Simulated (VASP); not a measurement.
**Tl: electric field gradients with PBE**

Crystal: Tl.

```
Tl
1.0
     3.31477    0.00000    0.00000
     0.00000    3.31477    0.00000
     0.00000    0.00000    3.31477
Tl
1
Cartesian
  0.0000 0.0000 0.0000
```

This cell differs from its parent crystal: volume scaled by 1.06.

```
Program                : VASP 6.6.1
Task                   : electric field gradients
Functional             : PBE
Potentials or basis    : VASP PAW PBE potentials, release 64 (Tl_d)
Cutoff                 : 520 eV
k mesh                 : 13 × 13 × 13
Occupations            : fermi-dirac, width 0.08 eV
Spin                   : no spin polarisation
Dipole correction      : no
Further INCAR settings : ALGO = Normal; EDIFF = 1e-08; NBANDS = 12
```

```yaml
Pressure: -1.1 GPa
```

Levels at points of the mesh, in eV from the Fermi level:
| k point | band 2 | band 3 | band 4 | band 5 | band 6 | band 7 | band 8 | band 9 | band 10 | band 11 |
| --- | --- | --- | --- | --- | --- | --- | --- | --- | --- | --- |
| (0.00, 0.00, 0.00) | -12.08 | -11.33 | -11.33 | -11.33 | -9.05 | 6.11 | 6.11 | 6.11 | 8.55 | 10.33 |

It took 38 s on 1 thread of Intel(R) Xeon(R) Platinum 8175M CPU @ 2.50GHz (Skylake/Cascade Lake) (shared host), peak memory 0.17 GiB.

Caveat: without QUAD_EFG the Cq values of the log hold for a quadrupole moment of 1 mb, not for the nuclei; spin-orbit coupling is left out, which moves the levels of the heavy elements.
